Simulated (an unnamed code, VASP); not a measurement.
## BaTiO3 in VASP and in the unnamed code

The input POSCAR:

```
BaTiO3
1.0
    2.8400536833      1.6397057586      2.3314328269
   -2.8400536833      1.6397057586      2.3314328269
    0.0000000000     -3.2794115171      2.3314328269
Ba Ti O
1 1 3
Direct
   -0.0401069743     -0.0401069743     -0.0401069743
    0.5162478494      0.5162478494      0.5162478494
    0.4897536543      0.4897536543      0.9801597377
    0.4897536543      0.9801597377      0.4897536543
    0.9801597377      0.4897536543      0.4897536543
```

INCAR.step1

```
SYSTEM = BaTiO3
  ALGO = Normal
  EDIFF = 1E-5
  ENCUT = 1480
  GGA = PE
  GGA_COMPAT = .FALSE.
  ISMEAR = 0
  LASPH = .TRUE.
  LCHARG = .FALSE.
  LREAL = .FALSE.
  LWAVE = .TRUE.
  NBANDS = 28
  NELM = 120
  PREC = Accurate
  SIGMA = 0.05
```

File INCAR.step2:

```
SYSTEM = BaTiO3
  ALGO = Normal
  EDIFF = 1E-6
  ENCUT = 1480
  GGA_COMPAT = .FALSE.
  ISIF = 2
  ISMEAR = 0
  ISTART = 1
  LASPH = .TRUE.
  LCHARG = .FALSE.
  LMIXTAU = .TRUE.
  LREAL = .FALSE.
  LWAVE = .FALSE.
  METAGGA = R2SCAN
  NBANDS = 28
  NELM = 120
  PREC = Accurate
  SIGMA = 0.05
```

File KPOINTS:

```
k-points
0
G
  6 6 6
  0 0 0
```

Input for the unnamed code:

```yaml
crystal:
  lattice:
    - [2.8400536833, 1.6397057586, 2.3314328269]
    - [-2.8400536833, 1.6397057586, 2.3314328269]
    - [0.0, -3.2794115171, 2.3314328269]
  atoms:
    - { symbol: Ba, position: [-0.0401069743, -0.0401069743, -0.0401069743] }
    - { symbol: Ti, position: [0.5162478494, 0.5162478494, 0.5162478494] }
    - { symbol: O, position: [0.4897536543, 0.4897536543, 0.9801597377] }
    - { symbol: O, position: [0.4897536543, 0.9801597377, 0.4897536543] }
    - { symbol: O, position: [0.9801597377, 0.4897536543, 0.4897536543] }
basis:
  ecutwfc: 500
kpoints:
  mp_grid: { grid: [6, 6, 6] }
hamiltonian:
  xc: r2scan
scf:
  occupations: { method: gaussian, width: 0.05 }
output:
  forces: true
  stress: true
  eigenvalues: true
  write_density: true
  write_potential: true
  elf: true
  volumetric_format: npy
```

Alike in both runs: task single point; functional r2SCAN; k mesh 6 × 6 × 6; occupations gaussian, width 0.05 eV; no spin polarisation.

```csv
,VASP,unnamed code
version,VASP 6.6.1,unnamed code
potentials or method,"VASP PAW PBE potentials, release 64 (Ba_sv, Ti_sv, O_h)","scalar-relativistic, plane waves, PAW"
plane-wave cutoff (eV),1480,500
valence electrons in the cell,40,40
```

The unnamed code gave:

- gap on the k mesh at the Fermi level (eV): 2.83
- least direct gap on the mesh (eV): 3.27
- pressure (GPa): 1.9
- traceless stress, the component that is largest in VASP (GPa): 3.03
- rms of the force components (eV/Å): 0.625

Problem. Estimate VASP's values.

Solution. gap on the k mesh at the Fermi level (eV): 2.81; least direct gap on the mesh (eV): 3.29; pressure (GPa): 3.8; traceless stress, the component that is largest in VASP (GPa): 3.12; rms of the force components (eV/Å): 0.681.

VASP's potentials were made for PBE, not for r2SCAN. Atom by atom the forces differ by 0.078 eV/Å (rms over components).

Neither program's run includes spin-orbit coupling.

Cost of the runs:

|  | VASP | unnamed code |
| --- | --- | --- |
| wall time | not given | 7 s |
| run on | 1 core | 1 thread |
| processor | Intel Xeon Platinum 8488C (Sapphire Rapids) | Intel Xeon 6975P-C (Granite Rapids) |
| launch command | `mpirun -np 1 vasp_std > vasp.out` | `dft run input.yaml --threads 1 --pin off --max-ram 2560MiB --backend cpu --events-out ev --progress --plain --runs-dir out` |

Each run was timed once on a host shared with other jobs, which can slow it. A time includes anything else that the run computed. The unnamed code was a development build. These times show the scale of the cost.
